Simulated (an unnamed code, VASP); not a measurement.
## ZnO in VASP and in the unnamed code

```
CELL_PARAMETERS angstrom
3.24931 0.00000 0.00000
-1.62465 2.81398 0.00000
0.00000 0.00000 5.20571
ATOMIC_POSITIONS crystal
Zn 0.33333 0.66667 0.50000
Zn 0.72822 0.33333 0.00000
O 0.66667 0.33333 0.37901
O 0.33333 0.66667 0.87901
```

Alike in both runs: task single point; functional PBE; k mesh 12 × 12 × 4; no spin polarisation.

```csv
,VASP,unnamed code
version,VASP 6.6.1,unnamed code
potentials or method,"VASP PAW PBE potentials, release 64 (Zn, O), cutoff 520 eV","plane waves, PAW"
occupations,"gaussian, width 0.01 eV",fixed
valence electrons in the cell,36,36
```

```tsv
	VASP	unnamed code	unnamed code less VASP
rms of the force components (eV/Å)	0.760	0.727	-0.0328
```

Atom by atom the forces differ by 0.033 eV/Å (rms over components).
